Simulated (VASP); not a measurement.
# Cu in VASP: notebook

Cu is run at these levels: r2SCAN; tasks: single point.

Program: VASP 6.6.1. These are calculated values, not measurements. Logs are shortened: lines on timing, memory, paths and dates and some standing lists are left out, and cuts for length are marked.

## 1. The cell of the first run

It takes space group I4/mmm (No. 139, tetragonal). The conventional cell has a = 2.886 Å, b = 2.886 Å, c = 2.752 Å, α = 90.00°, β = 90.00°, γ = 90.00°. Cu (site symmetry 4/mmm) has 14 Cu at 2.46 to 2.89 Å within 3.2 Å.

## 2. Single point, r2SCAN

POSCAR

```
Cu
1.0
   -1.4427933200      1.4427933200      1.3760814500
    1.4427933200     -1.4427933200      1.3760814500
    1.4427933200      1.4427933200     -1.3760814500
Cu
1
Direct
    0.0000000000      0.0000000000      0.0000000000
```

INCAR.step1

```
SYSTEM = Cu
  ALGO = Normal
  EDIFF = 1E-4
  ENCUT = 520
  GGA = PE
  ISMEAR = 0
  LASPH = .TRUE.
  LCHARG = .FALSE.
  LREAL = .FALSE.
  LWAVE = .TRUE.
  NBANDS = 12
  NELM = 80
  PREC = Accurate
  SIGMA = 0.1
```

INCAR.step2

```
SYSTEM = Cu
  ALGO = Normal
  EDIFF = 1E-7
  ENCUT = 520
  ISIF = 2
  ISMEAR = 0
  ISTART = 1
  LASPH = .TRUE.
  LCHARG = .FALSE.
  LMIXTAU = .TRUE.
  LREAL = .FALSE.
  LWAVE = .FALSE.
  METAGGA = R2SCAN
  NBANDS = 12
  NELM = 80
  PREC = Accurate
  SIGMA = 0.1
```

KPOINTS

```
k-points
0
G
  16 16 16
  0 0 0
```

Potentials or basis: VASP PAW PBE potentials, release 64 (Cu).

On the command line:

```
cat potpaw_PBE.64/Cu/POTCAR > POTCAR
cp INCAR.step1 INCAR
mpirun -np 1 vasp_std > vasp.out
cp INCAR.step2 INCAR
mpirun -np 1 vasp_std > vasp.out
```

OUTCAR:

```text
SYSTEM = Cu
   EDIFF = 1E-7
   ENCUT = 520
   ISIF = 2
   ISMEAR = 0
   ISTART = 1
   LASPH = .TRUE.
   LREAL = .FALSE.
   METAGGA = R2SCAN
   NELM = 80
   PREC = Accurate

 ion  position               nearest neighbor table
   1  0.000  0.000  0.000-

  LATTYP: Found a body centered tetragonal cell.
 ALAT       =     2.8855866400
 C/A-ratio  =     0.9537620052

  Lattice vectors:

 A1 = (  -1.4427933200,   1.4427933200,   1.3760814500)
 A2 = (   1.4427933200,  -1.4427933200,   1.3760814500)
 A3 = (   1.4427933200,   1.4427933200,  -1.3760814500)

Analysis of symmetry for initial positions (statically):
=====================================================================
 Subroutine PRICEL returns:
 Original cell was already a primitive cell.

 Routine SETGRP: Setting up the symmetry group for a
 body centered tetragonal supercell.

 Subroutine GETGRP returns: Found 16 space group operations
 (whereof 16 operations were pure point group operations)
 out of a pool of 16 trial point group operations.

The static configuration has the point symmetry D_4h.

Analysis of symmetry for dynamics (positions and initial velocities):
=====================================================================
 Subroutine PRICEL returns:
 Original cell was already a primitive cell.

 Routine SETGRP: Setting up the symmetry group for a
 body centered tetragonal supercell.

 Subroutine GETGRP returns: Found 16 space group operations
 (whereof 16 operations were pure point group operations)
 out of a pool of 16 trial point group operations.

The dynamic configuration has the point symmetry D_4h.

 Subroutine INISYM returns: Found 16 space group operations
 (whereof 16 operations are pure point group operations),
 and found     1 'primitive' translations

----------------------------------------------------------------------------------------

                                     Primitive cell

  volume of cell :      11.4581

  direct lattice vectors                    reciprocal lattice vectors
    -1.442793320  1.442793320  1.376081450     0.000000000  0.346549983  0.363350585
     1.442793320 -1.442793320  1.376081450     0.346549983  0.000000000  0.363350585
     1.442793320  1.442793320 -1.376081450     0.346549983  0.346549983  0.000000000

  length of vectors
     2.461078074  2.461078074  2.461078074     0.502116060  0.502116060  0.490095685

  position of ions in fractional coordinates (direct lattice)
     0.000000000  0.000000000  0.000000000

  ion indices of the primitive-cell ions
   primitive index   ion index
                 1           1

----------------------------------------------------------------------------------------

 KPOINTS: k-points

Automatic generation of k-mesh.
 Grid dimensions read from file:
 generate k-points for:   16   16   16

 Generating k-lattice:

  Cartesian coordinates                     Fractional coordinates (reciprocal lattice)
     0.000000000  0.021659374  0.022709412     0.062500000 -0.000000000  0.000000000
     0.021659374  0.000000000  0.022709412    -0.000000000  0.062500000  0.000000000
     0.021659374  0.021659374  0.000000000     0.000000000  0.000000000  0.062500000

  Length of vectors
     0.031382254  0.031382254  0.030630980

  Shift w.r.t. Gamma in fractional coordinates (k-lattice)
     0.000000000  0.000000000  0.000000000

 Subroutine IBZKPT returns following result:
 ===========================================

 Found    349 irreducible k-points:

 Following reciprocal coordinates:
            Coordinates               Weight
  0.000000  0.000000  0.000000      1.000000
  0.062500 -0.000000  0.000000      8.000000
  0.125000 -0.000000  0.000000      8.000000
  0.187500 -0.000000  0.000000      8.000000
  0.250000 -0.000000  0.000000      8.000000
  0.312500 -0.000000  0.000000      8.000000
[... 16 lines left out ...]
 -0.125000  0.062500 -0.000000     16.000000
 -0.062500  0.062500  0.000000      4.000000
 [... further k-points ...]
   k-points           NKPTS =    349   k-points in BZ     NKDIM =    349   number of bands    NBANDS=     12
   number of dos      NEDOS =    301   number of ions     NIONS =      1
   total plane-waves  NPLWV =   5832
   dimension x,y,z NGX =    18 NGY =   18 NGZ =   18
   dimension x,y,z NGXF=    36 NGYF=   36 NGZF=   36
   ions per type =               1
   NGX,Y,Z   is equivalent  to a cutoff of  12.16, 12.16, 12.16 a.u.
   NGXF,Y,Z  is equivalent  to a cutoff of  24.32, 24.32, 24.32 a.u.
 SYSTEM =  Cu
   PREC   = accura    normal or accurate (medium, high low for compatibility)
   ISTART =      1    job   : 0-new  1-cont  2-samecut
   ICHARG =      0    charge: 1-file 2-atom 10-const
   ISPIN  =      1    spin polarized calculation?
   LNONCOLLINEAR =      F non collinear calculations
   LSORBIT =      F    spin-orbit coupling
   LASPH  =      T    aspherical Exc in radial PAW
   ENCUT  =  520.0 eV  38.22 Ry    6.18 a.u.   4.58  4.58  4.58*2*pi/ulx,y,z
   NELM   =     80;   NELMIN=  2; NELMDL=  0     # of ELM steps
   EDIFF  = 0.1E-06   stopping-criterion for ELM
   LREAL  =      F    real-space projection
   EDIFFG = 0.1E-05   stopping-criterion for IOM
   NSW    =      0    number of steps for IOM
   IBRION =     -1    ionic relax: 0-MD 1-quasi-New 2-CG
   NFREE  =      0    steps in history (QN), initial steepest desc. (CG)
   ISIF   =      2    stress and relaxation
   ISYM   =      2    0-nonsym 1-usesym 2-fastsym
   POTIM  = 0.5000    time-step for ionic-motion
   TEBEG  =    0.0;   TEEND  =   0.0 temperature during run
   PSTRESS=    0.0 pullay stress
   NELECT =      11.0000    total number of electrons
   NUPDOWN=      -1.0000    fix difference up-down
   EMIN   =  10.00;   EMAX   =-10.00  energy-range for DOS
   EFERMI =   0.00;   METHOD = LEGACY
   ISMEAR =     0;   SIGMA  =   0.10  broadening in eV -4-tet -1-fermi 0-gaus
   EFERMI_NEDOS =   21; number of points for ismear=-14 and -15
   IALGO  =     38    algorithm
   IMIX   =      4    mixing-type and parameters
     AMIX     =   0.40;   BMIX     =  1.00
     AMIX_MAG =   1.60;   BMIX_MAG =  1.00
  volume/ion in A,a.u.               =      11.46        77.32
  Fermi-wavevector in a.u.,A,eV,Ry     =   1.614984  3.051878 35.486359  2.608174
  Thomas-Fermi vector in A             =   2.709805
   LORBIT       =      0    0 simple, 1 ext, 2 COOP (PROOUT), +10 PAW based schemes
   METAGGA = R2SCAN    functional components
   LHFCALC =     F    Hartree Fock is set to
   AEXX    =    0.0000 exact exchange contribution
   IVDW    =     0    specifies the selected vdW correction
   LEPSILON=     F    determine dielectric tensor
   LRPA    =     F    only Hartree local field effects (RPA)
 non-spin polarized calculation
 Gauss-broadening in eV      SIGMA  =   0.10
  energy-cutoff  :      520.00
  volume of cell :       11.46
 maximum number of plane-waves:       327
   NGX =  9   NGY =  9   NGZ =  9

 number of electron      10.9999998 magnetization

 Free energy of the ion-electron system (eV)
  ---------------------------------------------------
  ext. energy  EPLUGINS =         0.00000000
  ---------------------------------------------------
  free energy    TOTEN  =       -10.78657458 eV

  energy without entropy =      -10.78398907  energy(sigma->0) =      -10.78528182

 E-fermi :   7.7832     XC(G=0): -13.9547

 val. band max:        7.7798098893   @ k =   0.2500   0.1250   0.1250
 cond. band min:       7.7889376469   @ k =   0.1875   0.1875   0.1250
 fundamental gap:      0.0091277575
 Fermi energy:         7.7831955019

 k-point     1 :       0.0000    0.0000    0.0000
  band No.  band energies     occupation
      1      -2.1319      2.00000
      2       4.3343      2.00000
      3       4.5285      2.00000
      4       4.5287      2.00000
      5       5.3993      2.00000
      6       5.6023      2.00000
      7      33.6240      0.00000
      8      33.6241      0.00000
      9      34.9397      0.00000
     10      37.9190      0.00000
     11      38.0973      0.00000
     12      38.0974      0.00000

 k-point     2 :       0.0625   -0.0000    0.0000
  band No.  band energies     occupation
      1      -1.9692      2.00000
      2       4.3422      2.00000
      3       4.5242      2.00000
      4       4.5502      2.00000
      5       5.3994      2.00000
      6       5.5791      2.00000
      7      32.5844      0.00000
      8      33.2024      0.00000
      9      33.7886      0.00000
     10      36.1478      0.00000
     11      36.6473      0.00000
     12      37.2023      0.00000

 k-point     3 :       0.1250   -0.0000    0.0000
  band No.  band energies     occupation
      1      -1.4885      2.00000
      2       4.2907      2.00000
      3       4.5016      2.00000
      4       4.6897      2.00000
      5       5.3972      2.00000
      6       5.5340      2.00000
      7      29.5436      0.00000
      8      32.0596      0.00000
      9      32.3095      0.00000
     10      34.0195      0.00000
     11      35.4577      0.00000
     12      37.2332      0.00000

 k-point     4 :       0.1875   -0.0000    0.0000
  band No.  band energies     occupation
      1      -0.7167      2.00000
      2       4.1670      2.00000
      3       4.4498      2.00000
      4       4.9564      2.00000
      5       5.3932      2.00000
      6       5.5169      2.00000
      7      26.0131      0.00000
      8      30.3758      0.00000
      9      31.1923      0.00000
     10      32.2643      0.00000
     11      34.5552      0.00000
     12      38.0439      0.00000

 k-point     5 :       0.2500   -0.0000    0.0000
  band No.  band energies     occupation
      1       0.2790      2.00000
      2       4.0132      2.00000
      3       4.4131      2.00000
      4       5.2985      2.00000
      5       5.4072      2.00000
      6       5.5412      2.00000
      7      22.5339      0.00000
      8      28.8580      0.00000
      9      29.7212      0.00000
     10      31.2250      0.00000
     11      33.9329      0.00000
     12      39.2795      0.00000
[... 228 lines left out ...]
      1      -0.1567      2.00000
      2       4.0959      2.00000
      3       4.3752      2.00000
      4       5.1951      2.00000
      5       5.3423      2.00000
      6       5.5615      2.00000
      7      24.4107      0.00000
      8      27.5164      0.00000
      9      30.3367      0.00000
     10      32.4957      0.00000
     11      35.9687      0.00000
     12      38.4290      0.00000

 k-point    22 :      -0.1875    0.0625   -0.0000
  band No.  band energies     occupation
      1      -1.0420      2.00000
      2       4.2344      2.00000
      3       4.4386      2.00000
      4       4.8904      2.00000
      5       5.3203      2.00000
      6       5.5632      2.00000
      7      27.7974      0.00000
      8      29.0352      0.00000
      9      32.1778      0.00000
     10      33.2799      0.00000
     11      36.8944      0.00000
     12      37.2762      0.00000

 k-point    23 :      -0.1250    0.0625   -0.0000
  band No.  band energies     occupation
      1      -1.6628      2.00000
      2       4.3214      2.00000
      3       4.4763      2.00000
      4       4.6832      2.00000
      5       5.3411      2.00000
      6       5.5828      2.00000
      7      30.0795      0.00000
      8      31.7078      0.00000
      9      33.7980      0.00000
     10      34.5367      0.00000
     11      36.5526      0.00000
     12      37.5663      0.00000

 k-point    24 :      -0.0625    0.0625    0.0000
  band No.  band energies     occupation
      1      -1.9771      2.00000
      2       4.3366      2.00000
      3       4.5022      2.00000
      4       4.5875      2.00000
      5       5.3695      2.00000
      6       5.5994      2.00000
      7      31.7059      0.00000
      8      33.5163      0.00000
      9      34.5588      0.00000
     10      36.6068      0.00000
     11      36.6157      0.00000
     12      37.1983      0.00000

 [... further k-points ...]

------------------------ aborting loop because EDIFF is reached ----------------------------------------

  FORCE on cell =-STRESS in cart. coord.  units (eV):
  Direction    XX          YY          ZZ          XY          YZ          ZX
  --------------------------------------------------------------------------------------
  -------------------------------------------------------------------------------------
  Total        0.0654009      0.0654009      0.0712501      0.0000000      0.0000000      0.0000000
  in kB        9.1449632      9.1449632      9.9628542      0.0000000      0.0000000      0.0000000
  external PRESSURE =       9.4175935 kB  Pullay stress =       0.0000000 kB

 VOLUME and BASIS-vectors are now :
 -----------------------------------------------------------------------------
  energy-cutoff  :      520.00
  volume of cell :       11.46
      direct lattice vectors                 reciprocal lattice vectors
    -1.442793320  1.442793320  1.376081450     0.000000000  0.346549983  0.363350585
     1.442793320 -1.442793320  1.376081450     0.346549983  0.000000000  0.363350585
     1.442793320  1.442793320 -1.376081450     0.346549983  0.346549983  0.000000000

 POSITION                                       TOTAL-FORCE (eV/Angst)
 -----------------------------------------------------------------------------------
      0.00000      0.00000      0.00000        -0.000000      0.000000     -0.000000
 -----------------------------------------------------------------------------------
    total drift:                                0.000000      0.000000      0.000000

  FREE ENERGIE OF THE ION-ELECTRON SYSTEM (eV)
  ---------------------------------------------------
  free  energy   TOTEN  =       -10.7865745797 eV

  energy  without entropy=      -10.7839890651  energy(sigma->0) =      -10.78528182
```

It took 2.5 min on 1 thread of Intel Xeon Platinum 8259CL at 2.50GHz (Skylake/Cascade Lake), shared host; peak memory 0.16 GiB.

What came out:

```yaml
Free_energy: -10.7866 eV
Pressure: 0.9 GPa
Band_gap_on_the_k_mesh: zero (an odd number of electrons rules out a gap without spin polarisation)
```

Levels at points of the mesh, in eV from the Fermi level:
```csv
k point,band 3,band 4,band 5,band 6,band 7,band 8,band 9,band 10
"(0.00, 0.00, 0.00)",-3.25,-3.25,-2.38,-2.18,25.84,25.84,27.16,30.14
"(0.50, 0.00, 0.00)",-2.29,-2.07,-1.47,-0.56,4.94,18.11,18.39,22.12
"(0.50, 0.50, 0.00)",-2.45,-2.21,-1.50,-0.95,4.39,19.39,19.88,23.36
"(0.50, 0.50, 0.50)",-1.68,-1.68,-1.62,8.17,8.17,10.10,13.70,14.42
```

Caveat: the PAW data sets were made with another functional, which shifts forces and pressure a little.

(Part 1 of 2 ends here.)
